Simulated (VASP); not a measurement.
Input of a VASP 6.6.1 run:

The input POSCAR:

```
MgSi
1.0
    2.9083940000      0.0000000000      0.0000000000
    0.0000000000      2.9083940000      0.0000000000
    0.0000000000      0.0000000000      4.1034270000
Mg Si
1 1
Direct
   -0.0343832369      0.0000000000      0.0000000000
    0.5000000000      0.5000000000      0.5000000000
```

INCAR.step1

```
PREC     = Accurate       # precision mode
ENCUT    = 520            # plane-wave cutoff, eV
ISMEAR   = -1             # smearing method
SIGMA    = 0.1            # smearing width, eV
LREAL    = False          # projectors in reciprocal space
LASPH    = True           # aspherical terms in the spheres
NELM     = 80             # most SCF steps
NBANDS   = 10             # bands
GGA      = PE             # functional
ALGO     = Normal         # electronic algorithm
EDIFF    = 1E-4           # SCF threshold, eV
LWAVE    = True           # write WAVECAR
LCHARG   = False          # write CHGCAR
```

Contents of INCAR.step2:

```
PREC     = Accurate       # precision mode
ENCUT    = 520            # plane-wave cutoff, eV
EDIFF    = 1E-6           # SCF threshold, eV
ISMEAR   = -1             # smearing method
SIGMA    = 0.1            # smearing width, eV
LREAL    = False          # projectors in reciprocal space
LASPH    = True           # aspherical terms in the spheres
NELM     = 80             # most SCF steps
ALGO     = Normal         # electronic algorithm
ISIF     = 2              # what is computed and relaxed
LWAVE    = False          # write WAVECAR
LCHARG   = False          # write CHGCAR
METAGGA  = R2SCAN         # meta-GGA
LMIXTAU  = True         
NBANDS   = 10             # bands
ISTART   = 1
```

The input KPOINTS:

```
regular mesh
0
Gamma
  9 9 7
```

Potentials or basis: VASP PAW PBE potentials, release 64 (Mg, Si).

The run is started by

```console
$ cat potpaw_PBE.64/Mg/POTCAR potpaw_PBE.64/Si/POTCAR > POTCAR
$ cp INCAR.step1 INCAR
$ mpirun -np 1 vasp_std > vasp.out
$ cp INCAR.step2 INCAR
$ mpirun -np 1 vasp_std > vasp.out
```

Predict the largest force.

0.173 eV/Å.

What does it give for the band gap on the k mesh?

Zero (band 3 reaches 11.32 eV, above the bottom of band 4 at 4.95 eV).

Estimate the pressure.

-1.3 GPa.

Forces in eV/Å, atoms in the order of the input:
```
Mg   0.173  0.000  0.000
Si  -0.173  0.000  0.000
```

Caveat: the PAW data sets were made with another functional, which shifts forces and pressure a little.

Cost: the r2SCAN single point behind this (2 atoms in its input) needed 56 s of wall time on one MPI rank of Intel Xeon Platinum 8488C (Sapphire Rapids). The host was shared with other jobs, which can slow a run.
